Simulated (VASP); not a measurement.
**HCl: relaxation of cell and atoms with PBEsol**

The system is HCl.

```
H Cl
1.0
    -2.12537    2.87418    2.17190
     2.12537   -2.87418    2.17190
     2.12537    2.87418   -2.17190
H Cl
1 1
Direct
  0.68652 0.68652 0.00000
  0.98148 0.98148 0.00000
```

* Program: VASP 6.6.1
* Task: relaxation of cell and atoms
* Functional: PBEsol
* Potentials or basis: VASP PAW PBE potentials, release 64 (H_h, Cl)
* Cutoff: 910 eV
* k mesh: 8 × 8 × 8
* Occupations: gaussian, width 0.02 eV
* Spin: no spin polarisation
* Dipole correction: no
* Further INCAR settings: ALGO = Normal; EDIFF = 1e-07; IBRION = 2; EDIFFG = -0.005; NSW = 100; ISIF = 3

| Property | Result |
| --- | --- |
| Relaxed volume | 20.28 Å³/atom |
| Relaxed cell | a = 3.823 Å, b = 3.823 Å, c = 3.823 Å, α = 118.28°, β = 117.92°, γ = 93.33° |
| Space group after relaxing (to 0.1 Å) | I4mm (No. 107) |
| Energy gained by relaxing | 28.3 meV/atom |
| Ionic steps | 86 |
| Pressure after relaxing | 0.0 GPa |
| Band gap on the k mesh | 5.11 eV |

Forces in eV/Å, atoms in the order of the input:
```
H    0.000  0.000 -0.002
Cl   0.000  0.000  0.002
```

The path:
```
step  energy change (eV)  largest force (eV/Å)  pressure (GPa)  volume (Å³)
   1              0.0000                0.2440            0.21        53.07
   4             -0.0012                0.0252           -0.14        53.14
   7             -0.0056                0.0218           -0.13        51.70
  10             -0.0414                0.2211            0.71        39.32
  13             -0.0398                0.5122            1.48        37.40
  16             -0.0409                0.4628            1.42        37.18
  19             -0.0433                0.0769            1.02        35.29
  22             -0.0450                0.1130            0.91        36.18
  25             -0.0463                0.0685            0.39        37.29
  28             -0.0477                0.0115            0.43        37.69
  31             -0.0509                0.1964            0.57        39.20
  34             -0.0532                0.1186           -0.14        40.47
  37             -0.0540                0.0669           -0.19        42.04
  40             -0.0542                0.0066           -0.05        41.84
  43             -0.0552                0.0174           -0.02        40.74
  46             -0.0556                0.0034            0.13        39.42
  49             -0.0562                0.0898           -0.06        39.36
  52             -0.0564                0.0102            0.12        39.32
  55             -0.0564                0.0020            0.10        39.34
  58             -0.0565                0.0157            0.05        39.50
  61             -0.0565                0.0068            0.04        39.75
  64             -0.0565                0.0041            0.05        39.78
  67             -0.0566                0.0046            0.01        40.02
  70             -0.0566                0.0112            0.02        40.21
  73             -0.0566                0.0046            0.00        40.29
  76             -0.0566                0.0191            0.01        40.53
  79             -0.0566                0.0032           -0.02        40.60
  82             -0.0567                0.0217            0.01        40.63
  85             -0.0567                0.0076           -0.01        40.60
  86             -0.0567                0.0023           -0.01        40.56
```

Final structure:
```cif
data_structure
_symmetry_space_group_name_H-M 'P 1'
_symmetry_Int_Tables_number 1
_cell_length_a 3.8226
_cell_length_b 3.8226
_cell_length_c 3.8226
_cell_angle_alpha 118.277
_cell_angle_beta 117.920
_cell_angle_gamma 93.327
_cell_volume 40.56
loop_
_atom_site_label
_atom_site_type_symbol
_atom_site_fract_x
_atom_site_fract_y
_atom_site_fract_z
_atom_site_occupancy
H1 H 0.71056 0.71056 0.00000 1
Cl1 Cl 0.95744 0.95744 0.00000 1
```

Levels at points of the mesh, in eV from the valence-band top:
```
           k point  band 1  band 2  band 3  band 4  band 5  band 6  band 7  band 8
(0.00, 0.00, 0.00)  -14.13   -3.65   -0.01    0.00    5.11   10.41   11.79   11.86
(0.50, 0.00, 0.00)  -13.80   -4.52   -1.02   -0.29    7.29    9.00   11.16   11.65
(0.00, 0.50, 0.00)  -13.79   -4.51   -1.03   -0.30    7.29    8.99   11.19   11.59
(0.50, 0.50, 0.00)  -13.73   -4.20   -1.74   -0.46    5.93    9.14   12.71   13.12
(0.50, 0.50, 0.50)  -13.61   -4.99   -0.77   -0.75    5.58    9.62   12.62   15.91
```

It took 54 min on 1 thread of Intel(R) Xeon(R) Platinum 8259CL CPU @ 2.50GHz (Skylake/Cascade Lake), on a shared host, peak memory 0.33 GiB.

Caveat: the volume moved by over 15 % at a fixed basis, so the end points are rough; this functional lacks dispersion, which holds the molecules together, so the pressure and a relaxed volume are unreliable; the PAW data sets were made with another functional, which shifts forces and pressure a little. A k mesh can miss the band edges.
